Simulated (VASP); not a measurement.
# Rb: electric field gradients with PBEsol

The system is Rb.

```
CELL_PARAMETERS angstrom
-2.80600 2.80600 2.83406
2.80600 -2.80600 2.83406
2.80600 2.80600 -2.83406
ATOMIC_POSITIONS crystal
Rb 0.00000 0.00000 0.00000
```

This cell differs from its parent crystal: zz strain of +1 %.

```yaml
Program: VASP 6.6.1
Task: electric field gradients
Functional: PBEsol
Potentials_or_basis: VASP PAW PBE potentials, release 64 (Rb_sv)
Cutoff: 400 eV
k_mesh: 8 × 8 × 8
Occupations: fermi-dirac, width 0.05 eV
Spin: no spin polarisation
Dipole_correction: no
Further_INCAR_settings: ALGO = Normal; EDIFF = 1e-08; NBANDS = 10
```

The pressure is -0.1 GPa, the band gap on the k mesh is zero (an odd number of electrons rules out a gap without spin polarisation) and the largest electric field gradient by atom is Rb -0.11 V/Å².

Levels at points of the mesh, in eV from the Fermi level:
| k point | band 2 | band 3 | band 4 | band 5 | band 6 | band 7 |
| --- | --- | --- | --- | --- | --- | --- |
| (0.00, 0.00, 0.00) | -12.91 | -12.91 | -12.91 | -2.02 | 3.66 | 3.66 |
| (0.50, 0.00, 0.00) | -13.01 | -12.95 | -12.91 | 0.21 | 0.77 | 2.59 |
| (0.50, 0.50, 0.00) | -13.01 | -12.95 | -12.91 | 0.22 | 0.79 | 2.53 |
| (0.50, 0.50, 0.50) | -12.99 | -12.98 | -12.98 | 1.22 | 1.25 | 3.21 |

Wall time 15 s on 1 thread of Intel Xeon 8481C, with other jobs on the host, peak memory 0.18 GiB.

Caveat: the cell differs from its parent crystal (zz strain of +1 %); without QUAD_EFG the Cq values of the log hold for a quadrupole moment of 1 mb, not for the nuclei; the PAW data sets were made with another functional, which shifts forces and pressure a little.
